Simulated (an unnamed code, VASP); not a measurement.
Two plane-wave programs on NaCl

```
Na Cl
1.0
     3.45955    0.00000    0.00000
     0.00000    3.45955    0.00000
     0.00000    0.00000    3.34261
Na Cl
1 1
Direct
  0.00000 0.00000 0.00000
  0.50000 0.50000 0.50000
```

Change from the starting cell: uniaxial_z strain -3.4%.

Alike in both runs: task single point; functional PBE; k mesh 8 × 8 × 8; occupations fermi-dirac, width 0.02 eV; no spin polarisation.

|  | VASP | unnamed code |
| --- | --- | --- |
| version | VASP 6.6.1 | unnamed code |
| potentials or method | VASP PAW PBE potentials, release 64 (Na_pv, Cl) | plane waves, PAW |
| plane-wave cutoff (eV) | 520 | 420 |
| valence electrons in the cell | 14 | 16 |

|  | VASP | unnamed code | unnamed code less VASP |
| --- | --- | --- | --- |
| gap on the k mesh at the Fermi level (eV) | 4.06 | 4.05 | -0.001 |
| pressure (GPa) | 2.3 | 2.3 | +0.05 |
| traceless stress, the component that is largest in VASP (GPa) | 2.03 | 2.03 | -0.001 |

VASP's potentials hold 14 valence electrons a cell and the unnamed code's 16, so a difference there can come from the potentials and not from the codes.

Time and hardware:

|  | VASP | unnamed code |
| --- | --- | --- |
| wall time | not given | 2.8 s |
| run on | 1 core | 4 threads |
| processor | Intel Xeon Platinum 8259CL (Skylake/Cascade Lake) | not recorded |
| launch command | `mpirun -np 1 vasp_std > vasp.out` | `dft run input.yaml --threads 4 --pin off --max-ram 3686MiB --backend cpu --events-out ev --progress --plain --runs-dir out` |

Each run was timed once on a host shared with other jobs, which can slow it. A run may also have computed things that aren't shown. The unnamed code was a development build. These times show the scale of the cost.
